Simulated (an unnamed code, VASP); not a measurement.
Zr3Si in VASP and in the unnamed code

```
Zr Si
1.0
     4.30564    0.00000    0.00000
     0.00000    4.30564    0.00000
     0.00000    0.00000    4.30564
Zr Si
3 1
Cartesian
  2.1528 0.0000 2.1528
  2.1528 2.1528 0.0000
  0.0000 2.1528 2.1528
  0.0000 0.0000 0.0000
```

Alike in both runs: task single point; functional PBE; k mesh 4 × 4 × 4; occupations gaussian, width 0.1 eV; collinear spin.

|  | VASP | unnamed code |
| --- | --- | --- |
| version | VASP 6.6.1 | unnamed code |
| potentials or method | VASP PAW PBE potentials, release 64 (Zr_sv, Si), cutoff 520 eV | scalar-relativistic, plane waves, PAW |
| valence electrons in the cell | 40 | 40 |

```tsv
	VASP	unnamed code	unnamed code less VASP
gap on the k mesh at the Fermi level (eV)	none	none	-
pressure (GPa)	0.5	0.4	-0.03
net moment per atom (μB)	0.00	0.00	0.000
```

A gap of «none» marks a metal or a gap that the smearing closes. The unnamed code's warnings: seeded moment not kept.

The k mesh is coarse, so the values compare programs but aren't converged.

How long it took:

- unnamed code: 8.5 s of wall time on 1 thread of an Intel Xeon at 2.5 GHz (Skylake/Cascade Lake), started by `dft run input.yaml --threads 1 --pin off --max-ram 2560MiB --backend cpu --events-out ev --progress --plain --runs-dir out`.

Each run was timed once on a shared host, so it is rough. A run may also have computed things that aren't shown. The unnamed code was a development build.
